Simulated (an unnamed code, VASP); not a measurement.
**Two plane-wave programs on Ir**

INCAR

```
PREC = Accurate
ENCUT = 500
EDIFF = 1E-7
ISMEAR = 0
SIGMA = 0.1
LREAL = F
LASPH = T
NELM = 120
ALGO = Normal
ISIF = 3
LWAVE = F
LCHARG = F
GGA = CA
IBRION = 2
NSW = 100
EDIFFG = -0.002
GGA_COMPAT = F
NELMIN = 4
```

KPOINTS

```
Automatic mesh
0
Gamma
  14 14 14
```

Contents of POSCAR:

```
Ir
1.0
    0.0000000000      1.9078981113      1.9078981113
    1.9078981113      0.0000000000      1.9078981113
    1.9078981113      1.9078981113      0.0000000000
Ir
1
Direct
    0.0000000000      0.0000000000      0.0000000000
```

Input for the unnamed code:

```yaml
crystal:
  lattice:
    - [0.0, 1.9078981113, 1.9078981113]
    - [1.9078981113, 0.0, 1.9078981113]
    - [1.9078981113, 1.9078981113, 0.0]
  atoms:
    - { symbol: Ir, position: [0.0, 0.0, 0.0] }
basis:
  ecutwfc: 420
kpoints:
  mp_grid: { grid: [14, 14, 14] }
hamiltonian:
  xc: lda
  pseudopotentials: { kind: paw, paw: { folder: soft_1 } }
scf:
  occupations: { method: gaussian, width: 0.1 }
output:
  forces: true
  stress: true
  eigenvalues: true
relax:
  adjacent_minimum: "off"
  f_tol: 0.002
  max_steps: 80
  cell: { stress_tol: 0.02 }
```

Alike in both runs: task relaxation of cell and atoms; functional LDA; k mesh 14 × 14 × 14; occupations gaussian, width 0.1 eV; no spin polarisation.

|  | VASP | unnamed code |
| --- | --- | --- |
| version | VASP 6.6.1 | unnamed code |
| potentials or method | VASP PAW LDA potentials, release 64 (Ir) | scalar-relativistic, plane waves, PAW |
| plane-wave cutoff (eV) | 500 | 420 |
| valence electrons in the cell | 9 | 17 |

|  | VASP | unnamed code | unnamed code less VASP |
| --- | --- | --- | --- |
| gap on the k mesh at the Fermi level, each at its own relaxed structure (eV) | none | none | - |
| relaxed volume (Å³/atom) | 13.93 | 13.85 | -0.087 |
| relaxed length of the cell vector where the two differ most in proportion (Å) | 2.701 | 2.695 | -0.0056 |

The unnamed code warns that its potentials were made for another functional, while VASP's fit it. LDA's correlation is that of Perdew and Zunger in VASP and of Perdew and Wang (1992) in the unnamed code. A gap of «none» marks a metal or a gap that the smearing closes. VASP's potentials hold 9 valence electrons a cell and the unnamed code's 17, so a difference there can come from the potentials and not from the codes.

Spin-orbit coupling is off throughout.

Cost of the runs:

- unnamed code: 3.3 s of wall time on 2 threads of an Intel Xeon at 2.3 GHz, started by `dft run input.yaml --threads 2 --pin off --max-ram 6144MiB --backend cpu --events-out ev --progress --plain --runs-dir out`.

Each run was timed once on a host shared with other jobs, which can slow it. The unnamed code's time covers its whole relaxation, of 4 steps. The unnamed code was a development build.
